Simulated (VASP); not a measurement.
# CuO (Fm-3m) in VASP: single point with PBE+U

Aim: the single point of CuO with PBE+U.

All numbers are computed with VASP 6.6.1; they aren't measurements. Logs are shortened: lines on timing, memory, paths and dates and some standing lists are left out, and cuts for length are marked.

### Step 1. The cell of the first run

The structure is cubic, space group Fm-3m (No. 225). The conventional cell has a = 4.373 Å, b = 4.373 Å, c = 4.373 Å, α = 90.00°, β = 90.00°, γ = 90.00°. Within 2.9 Å of Cu (site symmetry m-3m) lie 6 O at 2.19 Å. O (site symmetry m-3m) has 6 Cu at 2.19 Å within 2.9 Å.

### Step 2. Single point, PBE+U, collinear spin

The input, POSCAR:

```
CuO
1.0
    4.3728809800      2.1864404900      2.1864404900
    2.1864404900      4.3728809800      2.1864404900
    2.1864404900      2.1864404900      4.3728809800
Cu O
2 2
Direct
    0.0000000000      0.0000000000      0.0000000000
    0.5000000000      0.5000000000      0.5000000000
    0.2500000000      0.2500000000      0.2500000000
    0.7500000000      0.7500000000      0.7500000000
```

The input, INCAR.step1:

```
SYSTEM = CuO
PREC = Accurate ; ENCUT = 520
EDIFF = 1E-6 ; ISMEAR = -1
SIGMA = 0.1 ; LREAL = .FALSE.
LASPH = .TRUE. ; NELM = 200
ALGO = Normal ; ISIF = 2
LWAVE = .FALSE. ; LCHARG = .TRUE.
ISPIN = 2 ; MAGMOM = 1 1 0 0
LMAXMIX = 4 ; LDAU = .TRUE.
LDAUTYPE = 2 ; LDAUL = 2 -1
LDAUU = 2.9 0 ; LDAUJ = 0 0
LDAUPRINT = 1 ; GGA = PE
NBANDS = 29 ; GGA_COMPAT = .FALSE.
NEDOS = 2001 ; LORBIT = 11
```

The input, KPOINTS.step1:

```
regular mesh
0
G
  7 7 7
  0 0 0
```

The input, INCAR.step2:

```
SYSTEM = CuO
PREC = Accurate ; ENCUT = 520
EDIFF = 1E-6 ; ISMEAR = -5
SIGMA = 0.1 ; LREAL = .FALSE.
LASPH = .TRUE. ; NELM = 200
ALGO = Normal ; ISIF = 2
LWAVE = .FALSE. ; LCHARG = .FALSE.
ISPIN = 2 ; MAGMOM = 1 1 0 0
LORBIT = 11 ; LMAXMIX = 4
LDAU = .TRUE. ; LDAUTYPE = 2
LDAUL = 2 -1 ; LDAUU = 2.9 0
LDAUJ = 0 0 ; LDAUPRINT = 1
GGA = PE ; NEDOS = 2001
ICHARG = 11 ; GGA_COMPAT = .FALSE.
```

The input, KPOINTS.step2:

```
regular mesh
0
G
  11 11 11
  0 0 0
```

Potentials or basis: VASP PAW PBE potentials, release 64 (Cu, O).

Run with:

```sh
$ cat potpaw_PBE.64/Cu/POTCAR potpaw_PBE.64/O/POTCAR > POTCAR
$ cp INCAR.step1 INCAR
$ cp KPOINTS.step1 KPOINTS
$ mpirun -np 1 vasp_std > vasp.out
$ cp INCAR.step2 INCAR
$ cp KPOINTS.step2 KPOINTS
$ mpirun -np 1 vasp_std > vasp.out
```

OUTCAR:

```text
SYSTEM = CuO
   PREC = Accurate
   ENCUT = 520
   EDIFF = 1E-6
   ISMEAR = -5
   LREAL = .FALSE.
   LASPH = .TRUE.
   NELM = 200
   ISIF = 2
   ISPIN = 2
   LORBIT = 11
   GGA = PE
   ICHARG = 11

 ion  position               nearest neighbor table
   1  0.000  0.000  0.000-   4 2.19   4 2.19   4 2.19   3 2.19   3 2.19   3 2.19
   2  0.500  0.500  0.500-   3 2.19   3 2.19   3 2.19   4 2.19   4 2.19   4 2.19
   3  0.250  0.250  0.250-   1 2.19   1 2.19   1 2.19   2 2.19   2 2.19   2 2.19
   4  0.750  0.750  0.750-   2 2.19   2 2.19   2 2.19   1 2.19   1 2.19   1 2.19

  LATTYP: Found a trigonal (rhomboedric) cell.
 ALAT       =     5.3556635535
 COS(alpha) =     0.8333333333

  Lattice vectors:

 A1 = (   4.3728809800,   2.1864404900,   2.1864404900)
 A2 = (   2.1864404900,   4.3728809800,   2.1864404900)
 A3 = (   2.1864404900,   2.1864404900,   4.3728809800)

Analysis of symmetry for initial positions (statically):
=====================================================================
 Subroutine PRICEL returns following result:

  LATTYP: Found a face centered cubic cell.
 ALAT       =     4.3728809800
[... 12 lines left out ...]
 Subroutine GETGRP returns: Found 12 space group operations
 (whereof 12 operations were pure point group operations)
 out of a pool of 12 trial point group operations.

The static configuration has the point symmetry D_3d.

Analysis of symmetry for dynamics (positions and initial velocities):
=====================================================================
 Subroutine PRICEL returns following result:

  LATTYP: Found a face centered cubic cell.
 ALAT       =     4.3728809800
[... 12 lines left out ...]
 Subroutine GETGRP returns: Found 12 space group operations
 (whereof 12 operations were pure point group operations)
 out of a pool of 12 trial point group operations.

The dynamic configuration has the point symmetry D_3d.

Analysis of structural, dynamic, and magnetic symmetry:
=====================================================================
 Subroutine PRICEL returns following result:

  LATTYP: Found a face centered cubic cell.
 ALAT       =     4.3728809800
[... 12 lines left out ...]
 Subroutine GETGRP returns: Found 12 space group operations
 (whereof 12 operations were pure point group operations)
 out of a pool of 12 trial point group operations.

The overall configuration has the point symmetry D_3d.

 Subroutine INISYM returns: Found 12 space group operations
 (whereof 12 operations are pure point group operations),
 and found     2 'primitive' translations

----------------------------------------------------------------------------------------

                                     Primitive cell

  volume of cell :      20.9047

  direct lattice vectors                    reciprocal lattice vectors
     0.000000000 -2.186440490  2.186440490     0.228682190 -0.228682190  0.228682190
    -2.186440490 -0.000000000  2.186440490    -0.228682190  0.228682190  0.228682190
    -2.186440490 -2.186440490  0.000000000    -0.228682190 -0.228682190 -0.228682190

  length of vectors
     3.092093794  3.092093794  3.092093794     0.396089172  0.396089172  0.396089172

  position of ions in fractional coordinates (direct lattice)
     0.000000000  0.000000000  0.000000000
     0.500000000  0.500000000  0.500000000

  ion indices of the primitive-cell ions
   primitive index   ion index
                 1           1
[... 137 lines left out ...]

  o =  0.7262  v =  0.0000  0.0000  0.0000  0.0000  0.0000  0.0000  0.0000  0.0000 -0.0000 -1.0000      0.0000  0.0000  0.0000  0.0000  0.0000  0.0000  0.0000  0.0000  0.0000  0.0000
  o =  0.7262  v =  0.0000  0.0000  0.0000  0.0000  0.0000  0.0000 -0.0000 -1.0000 -0.0000 -0.0000      0.0000  0.0000  0.0000  0.0000  0.0000  0.0000  0.0000  0.0000  0.0000  0.0000
  o =  0.9630  v =  0.0000  0.0000  0.0000  0.0000  0.0000  0.5773  0.5774 -0.0000  0.5774 -0.0000      0.0000  0.0000  0.0000  0.0000  0.0000  0.0000  0.0000  0.0000  0.0000  0.0000
  o =  0.9631  v =  0.0000  0.0000  0.0000  0.0000  0.0000  0.0000 -0.7071  0.0000  0.7071 -0.0000      0.0000  0.0000  0.0000  0.0000  0.0000  0.0000  0.0000  0.0000  0.0000  0.0000
  o =  0.9631  v =  0.0000  0.0000  0.0000  0.0000  0.0000 -0.8165  0.4082 -0.0000  0.4082 -0.0000      0.0000  0.0000  0.0000  0.0000  0.0000  0.0000  0.0000  0.0000  0.0000  0.0000
  o =  0.9672  v =  0.8166 -0.4082 -0.0001 -0.4082  0.0000  0.0000  0.0000  0.0000  0.0000  0.0000      0.0000  0.0000  0.0000  0.0000  0.0000  0.0000  0.0000  0.0000  0.0000  0.0000
  o =  0.9672  v = -0.0000 -0.7071  0.0000  0.7071  0.0001  0.0000  0.0000  0.0000  0.0000  0.0000      0.0000  0.0000  0.0000  0.0000  0.0000  0.0000  0.0000  0.0000  0.0000  0.0000
  o =  0.9672  v = -0.5773 -0.5774 -0.0000 -0.5774 -0.0000  0.0000  0.0000  0.0000  0.0000  0.0000      0.0000  0.0000  0.0000  0.0000  0.0000  0.0000  0.0000  0.0000  0.0000  0.0000
  o =  0.9808  v =  0.0001 -0.0001  1.0000 -0.0001 -0.0000  0.0000  0.0000  0.0000  0.0000  0.0000      0.0000  0.0000  0.0000  0.0000  0.0000  0.0000  0.0000  0.0000  0.0000  0.0000
  o =  0.9808  v =  0.0000  0.0001  0.0000 -0.0001  1.0000  0.0000  0.0000  0.0000  0.0000  0.0000      0.0000  0.0000  0.0000  0.0000  0.0000  0.0000  0.0000  0.0000  0.0000  0.0000

atom =   2  type =  1  l = 2

 onsite density matrix

spin component  1

  0.9672  0.0000  0.0000  0.0000 -0.0000
  0.0000  0.9672 -0.0000  0.0000  0.0000
  0.0000 -0.0000  0.9808 -0.0000 -0.0000
  0.0000  0.0000 -0.0000  0.9672 -0.0000
 -0.0000  0.0000 -0.0000 -0.0000  0.9808

spin component  2

  0.9631 -0.0000  0.0000 -0.0000 -0.0000
 -0.0000  0.9631 -0.0000 -0.0000  0.0000
  0.0000 -0.0000  0.7262 -0.0000 -0.0000
 -0.0000 -0.0000 -0.0000  0.9631 -0.0000
 -0.0000  0.0000 -0.0000 -0.0000  0.7262

 occupancies and eigenvectors

  o =  0.7262  v =  0.0000  0.0000  0.0000  0.0000  0.0000  0.0000  0.0000 -0.0000 -0.0000 -1.0000      0.0000  0.0000  0.0000  0.0000  0.0000  0.0000  0.0000  0.0000  0.0000  0.0000
  o =  0.7262  v =  0.0000  0.0000  0.0000  0.0000  0.0000  0.0000 -0.0000 -1.0000 -0.0000  0.0000      0.0000  0.0000  0.0000  0.0000  0.0000  0.0000  0.0000  0.0000  0.0000  0.0000
  o =  0.9630  v =  0.0000  0.0000  0.0000  0.0000  0.0000  0.5773  0.5774 -0.0000  0.5774  0.0000      0.0000  0.0000  0.0000  0.0000  0.0000  0.0000  0.0000  0.0000  0.0000  0.0000
  o =  0.9631  v =  0.0000  0.0000  0.0000  0.0000  0.0000  0.0000 -0.7071  0.0000  0.7071 -0.0000      0.0000  0.0000  0.0000  0.0000  0.0000  0.0000  0.0000  0.0000  0.0000  0.0000
  o =  0.9631  v =  0.0000  0.0000  0.0000  0.0000  0.0000 -0.8165  0.4082 -0.0000  0.4082  0.0000      0.0000  0.0000  0.0000  0.0000  0.0000  0.0000  0.0000  0.0000  0.0000  0.0000
  o =  0.9672  v =  0.8166 -0.4082 -0.0001 -0.4082  0.0000  0.0000  0.0000  0.0000  0.0000  0.0000      0.0000  0.0000  0.0000  0.0000  0.0000  0.0000  0.0000  0.0000  0.0000  0.0000
  o =  0.9672  v =  0.0000  0.7071 -0.0000 -0.7071 -0.0001  0.0000  0.0000  0.0000  0.0000  0.0000      0.0000  0.0000  0.0000  0.0000  0.0000  0.0000  0.0000  0.0000  0.0000  0.0000
  o =  0.9672  v = -0.5773 -0.5774 -0.0000 -0.5774 -0.0000  0.0000  0.0000  0.0000  0.0000  0.0000      0.0000  0.0000  0.0000  0.0000  0.0000  0.0000  0.0000  0.0000  0.0000  0.0000
  o =  0.9808  v = -0.0001  0.0001 -1.0000  0.0001  0.0000  0.0000  0.0000  0.0000  0.0000  0.0000      0.0000  0.0000  0.0000  0.0000  0.0000  0.0000  0.0000  0.0000  0.0000  0.0000
  o =  0.9808  v =  0.0000  0.0001  0.0000 -0.0001  1.0000  0.0000  0.0000  0.0000  0.0000  0.0000      0.0000  0.0000  0.0000  0.0000  0.0000  0.0000  0.0000  0.0000  0.0000  0.0000

 number of electron      33.9999993 magnetization       1.7804038

 Free energy of the ion-electron system (eV)
  ---------------------------------------------------
  ext. energy  EPLUGINS =         0.00000000
  ---------------------------------------------------
  free energy    TOTEN  =       -16.90322484 eV

  energy without entropy =      -16.90322484  energy(sigma->0) =      -16.90322484

 E-fermi :   4.5242     XC(G=0): -11.8295

 val. band max:        4.6121953727   @ k =   0.0000   0.0000   0.0000
 cond. band min:       4.4406343581   @ k =  -0.4545   0.3636   0.3636
 fundamental gap:     -0.1715610147
 Fermi energy:         4.5242460138

 spin component 1

 k-point     1 :       0.0000    0.0000    0.0000
  band No.  band energies     occupation
      1     -14.0596      1.00000
      2     -13.0627      1.00000
      3      -1.9722      1.00000
      4      -0.3065      1.00000
      5      -0.3065      1.00000
      6       1.4279      1.00000
[... 1193 lines left out ...]
     21      14.0835      0.00000
     22      15.4924      0.00000

 [... further k-points ...]

------------------------ aborting loop because EDIFF is reached ----------------------------------------

  FORCE on cell =-STRESS in cart. coord.  units (eV):
  Direction    XX          YY          ZZ          XY          YZ          ZX
  --------------------------------------------------------------------------------------
  -------------------------------------------------------------------------------------
  Total       -4.6004665     -4.6004665     -4.6004665      0.0153586      0.0153586      0.0153586
  in kB     -176.2947900   -176.2947900   -176.2947900      0.5885575      0.5885575      0.5885575
  external PRESSURE =    -176.2947900 kB  Pullay stress =       0.0000000 kB

 VOLUME and BASIS-vectors are now :
 -----------------------------------------------------------------------------
  energy-cutoff  :      520.00
  volume of cell :       41.81
      direct lattice vectors                 reciprocal lattice vectors
     4.372880980  2.186440490  2.186440490     0.343023285 -0.114341095 -0.114341095
     2.186440490  4.372880980  2.186440490    -0.114341095  0.343023285 -0.114341095
     2.186440490  2.186440490  4.372880980    -0.114341095 -0.114341095  0.343023285

 POSITION                                       TOTAL-FORCE (eV/Angst)
 -----------------------------------------------------------------------------------
      0.00000      0.00000      0.00000         0.000000      0.000000     -0.000000
      4.37288      4.37288      4.37288         0.000000     -0.000000      0.000000
      2.18644      2.18644      2.18644         0.000000     -0.000000      0.000000
      6.55932      6.55932      6.55932        -0.000000      0.000000     -0.000000
 -----------------------------------------------------------------------------------
    total drift:                               -0.000000     -0.000000     -0.000000

  FREE ENERGIE OF THE ION-ELECTRON SYSTEM (eV)
  ---------------------------------------------------
  free  energy   TOTEN  =       -16.9032248362 eV

  energy  without entropy=      -16.9032248362  energy(sigma->0) =      -16.90322484

 total charge

# of ion       s       p       d       tot
------------------------------------------
    1        0.277   0.261   9.178   9.716
    2        0.277   0.261   9.178   9.716
    3        1.574   3.319   0.000   4.894
    4        1.574   3.319   0.000   4.894
--------------------------------------------------
tot          3.703   7.161  18.355  29.219

 magnetization (x)

# of ion       s       p       d       tot
------------------------------------------
    1       -0.006   0.003   0.565   0.562
    2       -0.006   0.003   0.565   0.562
    3        0.008   0.359   0.000   0.366
    4        0.008   0.359   0.000   0.366
--------------------------------------------------
tot          0.004   0.724   1.130   1.857
```

Run time: 11 min. Hardware: 1 thread of Oxide Virtual Turin-like, shared host; peak memory 0.37 GiB.

What came out:

```
Net moment                                            : 1.78 μB per cell
Site moments                                          : Cu +0.56; O +0.37 μB
Valence electrons inside the program's atomic spheres : Cu 9.72; O 4.89
```

Levels at points of the mesh, in eV from the Fermi level:
Spin up:
| k point | band 14 | band 15 | band 16 | band 17 | band 18 | band 19 | band 20 | band 21 | band 22 |
| --- | --- | --- | --- | --- | --- | --- | --- | --- | --- |
| (0.00, 0.00, 0.00) | -1.91 | -1.90 | -1.90 | 0.09 | 0.09 | 1.39 | 6.02 | 9.01 | 13.69 |
Spin down:
```csv
k point,band 14,band 15,band 16,band 17,band 18,band 19
"(0.00, 0.00, 0.00)",-1.29,-1.29,-1.29,1.27,1.27,1.59
```

Eigenvalues of the final occupation matrices:
```
    site  spin  trace               eigenvalues
site 1 d     1   4.86  0.97 0.97 0.97 0.98 0.98
site 1 d     2   4.34  0.73 0.73 0.96 0.96 0.96
site 2 d     1   4.86  0.97 0.97 0.97 0.98 0.98
site 2 d     2   4.34  0.73 0.73 0.96 0.96 0.96
```
